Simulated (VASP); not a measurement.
# FeRe6Pb2 in VASP: single point with PBE

Aim: the single point of FeRe6Pb2 with PBE.

All numbers are computed with VASP 6.6.1; they aren't measurements. Logs are shortened: lines on timing, memory, paths and dates and some standing lists are left out, and cuts for length are marked.

**1. The cell of the first run**

The typed cell holds 9 atoms: a = 7.112 Å, b = 7.112 Å, c = 3.659 Å, α = 90.00°, β = 90.00°, γ = 120.00°.

**2. Single point, PBE**

The input, INCAR:

```
  ALGO = Normal
  EDIFF = 1E-6
  ENCUT = 600
  GGA = PE
  GGA_COMPAT = F
  ISIF = 2
  ISMEAR = -1
  LASPH = T
  LCHARG = F
  LREAL = F
  LWAVE = F
  NBANDS = 49
  NELM = 120
  PREC = Accurate
  SIGMA = 0.1
```

The input, KPOINTS:

```
k-points
0
Gamma
  6 6 9
```

The input, POSCAR:

```
FeRe6Pb2
1.0
    7.1122460000      0.0000000000      0.0000000000
   -3.5561230000      6.1593900000      0.0000000000
    0.0000000000      0.0000000000      3.6588450000
Pb Re Fe
2 6 1
Direct
    0.3333000000      0.6667000000      0.0000000000
    0.6667000000      0.3333000000      0.0000000000
    0.2420000000      0.0000000000      0.0000000000
    0.7580000000      0.7580000000      0.0000000000
    0.0000000000      0.2420000000      0.0000000000
    0.5970000000      0.0000000000      0.5000000000
    0.4030000000      0.4030000000      0.5000000000
    0.0000000000      0.5970000000      0.5000000000
    0.0000000000      0.0000000000      0.5000000000
```

Potentials or basis: VASP PAW PBE potentials, release 64 (Pb_d, Re, Fe).

Command:

```sh
$ cat potpaw_PBE.64/Pb_d/POTCAR potpaw_PBE.64/Re/POTCAR potpaw_PBE.64/Fe/POTCAR > POTCAR
$ mpirun -np 1 vasp_std > vasp.out
```

OUTCAR:

```text
EDIFF = 1E-6
   ENCUT = 600
   GGA = PE
   ISIF = 2
   ISMEAR = -1
   LASPH = T
   LREAL = F
   NELM = 120
   PREC = Accurate

 ion  position               nearest neighbor table
   1  0.333  0.667  0.000-   3 2.75   5 2.75   4 2.75   8 2.83   8 2.83   6 2.84   6 2.84   7 2.84
                             7 2.84   2 4.11   2 4.11   2 4.11
   2  0.667  0.333  0.000-   5 2.75   3 2.75   4 2.75   6 2.83   6 2.83   8 2.84   8 2.84   7 2.84
                             7 2.84   1 4.11   1 4.11   1 4.11
   3  0.242  0.000  0.000-   9 2.51   9 2.51   1 2.75   2 2.75   4 2.98   5 2.98   7 3.10   7 3.10
                             8 3.10   8 3.10   6 3.12   6 3.12
   4  0.758  0.758  0.000-   9 2.51   9 2.51   1 2.75   2 2.75   3 2.98   5 2.98   8 3.10   8 3.10
                             6 3.10   6 3.10   7 3.12   7 3.12
   5  0.000  0.242  0.000-   9 2.51   9 2.51   2 2.75   1 2.75   3 2.98   4 2.98   7 3.10   7 3.10
                             6 3.10   6 3.10   8 3.12   8 3.12
   6  0.597  0.000  0.500-   2 2.83   2 2.83   1 2.84   1 2.84   9 2.87   5 3.10   4 3.10   4 3.10
                             5 3.10   3 3.12   3 3.12
   7  0.403  0.403  0.500-   2 2.84   2 2.84   1 2.84   1 2.84   9 2.87   5 3.10   5 3.10   3 3.10
                             3 3.10   4 3.12   4 3.12
   8  0.000  0.597  0.500-   1 2.83   1 2.83   2 2.84   2 2.84   9 2.87   4 3.10   4 3.10   3 3.10
                             3 3.10   5 3.12   5 3.12
   9  0.000  0.000  0.500-   3 2.51   3 2.51   5 2.51   4 2.51   4 2.51   5 2.51   6 2.87   8 2.87
                             7 2.87

  LATTYP: Found a hexagonal cell.
 ALAT       =     7.1122460000
 C/A-ratio  =     0.5144429762

  Lattice vectors:

 A1 = (   7.1122460000,   0.0000000000,   0.0000000000)
 A2 = (  -3.5561230000,   6.1593900000,   0.0000000000)
 A3 = (   0.0000000000,   0.0000000000,   3.6588450000)

Analysis of symmetry for initial positions (statically):
=====================================================================
 Subroutine PRICEL returns:
 Original cell was already a primitive cell.

 Routine SETGRP: Setting up the symmetry group for a
 hexagonal supercell.

 Subroutine GETGRP returns: Found  4 space group operations
 (whereof  4 operations were pure point group operations)
 out of a pool of 24 trial point group operations.

The static configuration has the point symmetry C_2v.

Analysis of symmetry for dynamics (positions and initial velocities):
=====================================================================
 Subroutine PRICEL returns:
 Original cell was already a primitive cell.

 Routine SETGRP: Setting up the symmetry group for a
 hexagonal supercell.
[... 129 lines left out ...]
   PSTRESS=    0.0 pullay stress
   NELECT =      78.0000    total number of electrons
   NUPDOWN=      -1.0000    fix difference up-down
   EMIN   =  10.00;   EMAX   =-10.00  energy-range for DOS
   EFERMI =   0.00;   METHOD = LEGACY
   ISMEAR =    -1;   SIGMA  =   0.10  broadening in eV -4-tet -1-fermi 0-gaus
   EFERMI_NEDOS =   21; number of points for ismear=-14 and -15
   IALGO  =     38    algorithm
   IMIX   =      4    mixing-type and parameters
     AMIX     =   0.40;   BMIX     =  1.00
     AMIX_MAG =   1.60;   BMIX_MAG =  1.00
  volume/ion in A,a.u.               =      17.81       120.18
  Fermi-wavevector in a.u.,A,eV,Ry     =   1.287687  2.433375 22.560323  1.658137
  Thomas-Fermi vector in A             =   2.419686
   LORBIT       =      0    0 simple, 1 ext, 2 COOP (PROOUT), +10 PAW based schemes
   GGA     = PE    functional components
   LHFCALC =     F    Hartree Fock is set to
   AEXX    =    0.0000 exact exchange contribution
   IVDW    =     0    specifies the selected vdW correction
   LEPSILON=     F    determine dielectric tensor
   LRPA    =     F    only Hartree local field effects (RPA)
 non-spin polarized calculation
  energy-cutoff  :      600.00
  volume of cell :      160.28
 maximum number of plane-waves:      5385
 NGX is ok and might be reduce to    60

 number of electron      77.9999998 magnetization

 Free energy of the ion-electron system (eV)
  ---------------------------------------------------
  ext. energy  EPLUGINS =         0.00000000
  ---------------------------------------------------
  free energy    TOTEN  =       -78.67709692 eV

  energy without entropy =      -78.27900603  energy(sigma->0) =      -78.47805147

 E-fermi :   7.6166     XC(G=0): -12.5333

 val. band max:        7.6086550661   @ k =  -0.1667   0.5000   0.2222
 cond. band min:       7.6183664565   @ k =  -0.3333   0.3333   0.0000
 fundamental gap:      0.0097113904
 Fermi energy:         7.6165733077

 k-point     1 :       0.0000    0.0000    0.0000
  band No.  band energies     occupation
      1      -9.6139      2.00000
      2      -9.5580      2.00000
      3      -9.5580      2.00000
      4      -9.5557      2.00000
      5      -9.5071      2.00000
      6      -9.5069      2.00000
[... 1237 lines left out ...]
     48       8.9247      0.00000
     49       9.1716      0.00000

 [... further k-points ...]

------------------------ aborting loop because EDIFF is reached ----------------------------------------

  FORCE on cell =-STRESS in cart. coord.  units (eV):
  Direction    XX          YY          ZZ          XY          YZ          ZX
  --------------------------------------------------------------------------------------
  -------------------------------------------------------------------------------------
  Total      -13.4662452    -13.4684865    -15.0825585     -0.0019247      0.0000000      0.0000000
  in kB     -134.6073011   -134.6297044   -150.7638142     -0.0192396      0.0000000      0.0000000
  external PRESSURE =    -140.0002732 kB  Pullay stress =       0.0000000 kB

 VOLUME and BASIS-vectors are now :
 -----------------------------------------------------------------------------
  energy-cutoff  :      600.00
  volume of cell :      160.28
      direct lattice vectors                 reciprocal lattice vectors
     7.112246000  0.000000000  0.000000000     0.140602561  0.081176870  0.000000000
    -3.556123000  6.159390000  0.000000000     0.000000000  0.162353740  0.000000000
     0.000000000  0.000000000  3.658845000     0.000000000  0.000000000  0.273310293

 POSITION                                       TOTAL-FORCE (eV/Angst)
 -----------------------------------------------------------------------------------
     -0.00036      4.10647      0.00000         0.005181     -0.002768      0.000000
      3.55648      2.05292      0.00000        -0.004987      0.003103      0.000000
      1.72116      0.00000      0.00000        -2.782198      0.002334      0.000000
      2.69554      4.66882      0.00000         1.389242      2.406239      0.000000
     -0.86058      1.49057      0.00000         1.393121     -2.408289      0.000000
      4.24601      0.00000      1.82942         2.560227     -0.001509      0.000000
      1.43312      2.48223      1.82942        -1.279085     -2.215441      0.000000
     -2.12301      3.67716      1.82942        -1.281420      2.216468      0.000000
      0.00000      0.00000      1.82942        -0.000080     -0.000139      0.000000
 -----------------------------------------------------------------------------------
    total drift:                                0.000054      0.000116     -0.000000

  FREE ENERGIE OF THE ION-ELECTRON SYSTEM (eV)
  ---------------------------------------------------
  free  energy   TOTEN  =       -78.6770969160 eV

  energy  without entropy=      -78.2790060263  energy(sigma->0) =      -78.47805147
```

stdout:

```text
POSCAR found type information on POSCAR PbReFe
 POSCAR found :  3 types and       9 ions
 scaLAPACK will be used
 LDA part: xc-table for (Slater+PW92), standard interpolation
 POSCAR, INCAR and KPOINTS ok, starting setup
 FFT: planning ... GRIDC
 FFT: planning ... GRID_SOFT
 FFT: planning ... GRID
 WAVECAR not read
 entering main loop
```

Wall time 19 min (1 thread of Oxide Virtual Turin-like, shared host); peak memory 0.68 GiB.

What came out:

```
Free energy            : -78.6771 eV
Pressure               : -14.0 GPa
Largest force          : 2.782 eV/Å
Band gap on the k mesh : zero (bands 39 and 40 overlap by 0.45 eV)
```

Forces on the atoms (eV/Å):
```
Pb   0.005 -0.003  0.000
Pb  -0.005  0.003  0.000
Re  -2.782  0.002  0.000
Re   1.389  2.406  0.000
Re   1.393 -2.408  0.000
Re   2.560 -0.002  0.000
Re  -1.279 -2.215  0.000
Re  -1.281  2.216  0.000
Fe   0.000  0.000  0.000
```

Caveat: the cell stands under tension; spin-orbit coupling is left out, which moves the levels of the heavy elements; the run has no spin polarisation; forces of over 1 eV/Å act on the atoms, so gaps and moduli don't describe the material at rest. Spin polarisation is off, so any magnetic state and its effect on volume and gap are missing.
